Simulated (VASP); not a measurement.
A run of VASP 6.6.1:

Contents of INCAR:

```
SYSTEM = HoTe
ALGO = Normal ; EDIFF = 1E-6
ENCUT = 600 ; GGA = CA
GGA_COMPAT = .False. ; ISIF = 2
ISMEAR = -1 ; ISPIN = 2
LASPH = .True. ; LCHARG = .False.
LMAXMIX = 6 ; LORBIT = 11
LREAL = .False. ; LWAVE = .False.
MAGMOM = 5.2 0 ; NBANDS = 24
NELM = 200 ; PREC = Accurate
SIGMA = 0.05
```

The input KPOINTS:

```
k-points
0
Gamma
  4 4 4
  0 0 0
```

The input POSCAR:

```
HoTe
1.0
    0.0000000000      3.0450000000      3.0450000000
    3.0450000000      0.0000000000      3.0450000000
    3.0450000000      3.0450000000      0.0000000000
Ho Te
1 1
Direct
    0.0000000000      0.0000000000      0.0000000000
    0.5000000000      0.5000000000      0.5000000000
```

Potentials or basis: VASP PAW PBE potentials, release 64 (Ho, Te).

Command:

```console
$ cat potpaw_PBE.64/Ho/POTCAR potpaw_PBE.64/Te/POTCAR > POTCAR
$ mpirun -np 1 vasp_std > vasp.out
```

Hardware: 1 thread of AMD EPYC 7R13 Processor (Zen 3), on a shared host.

Task: How long does it take, and how much memory?

Result: It took 49 s on 1 thread of AMD EPYC 7R13 Processor (Zen 3), with other jobs on the host, peak memory 0.17 GiB. Counts: scf iterations 18, k points 8.
